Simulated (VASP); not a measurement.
Runs of VASP 6.6.1 on SnO (Romarchite). The structure is that of space group P4/nmm (No. 129), or close to it. The cells are those of the table. 

```tsv
task	cell	k mesh	cutoff (eV)	smearing	gap on the mesh (eV)	pressure (GPa)	largest force (eV/Å)
single point	a = 3.837, b = 3.837, c = 4.759 Å, 4 atoms	12 × 12 × 10	520	gaussian 0.1 eV	none	0.2	0.07
single point	a = 3.837, b = 3.837, c = 4.759 Å, 4 atoms	10 × 10 × 8	520	gaussian 0.01 eV	none	0.2	0.08
relaxation of cell and atoms	relaxed from a = 3.799, b = 3.799, c = 4.841 Å, 4 atoms	10 × 10 × 8	600	gaussian 0.01 eV	none	0.0	-
single point	a = 3.799, b = 3.799, c = 4.841 Å, 4 atoms	6 × 6 × 4	520	gaussian 0.1 eV	0.07	(b)	0.62
single point	a = 3.799, b = 3.799, c = 4.841 Å, 4 atoms	12 × 12 × 10	520	gaussian 0.1 eV	none	(a)	0.09
```

Alike in all rows: level PBE+D3(BJ); potentials or basis VASP PAW PBE potentials, release 64 (Sn_d, O); no spin polarisation.

Problem. Fill in the values left out.

Solution. (a) 1.2; (b) 2.9.

Caveats: spin-orbit coupling is left out, which moves the levels of the heavy elements; pairwise dispersion overbinds metals, which lowers pressure and volume (some runs).

A k mesh can miss the band edges, and the runs leave out spin-orbit coupling on Sn.

A gap of «none» marks levels without a gap at the run's occupations.

Wall times with 4 atoms in the input: PBE+D3(BJ) single point (4 runs), 30 s to 9 min each; PBE+D3(BJ) cell relaxation, 35 min. They ran on one MPI rank of various AMD EPYC and Intel Xeon processors. Launch command: `mpirun -np 1 vasp_std > vasp.out`. The times give a sense of scale, and aren't a controlled comparison. The hosts were shared with other jobs.
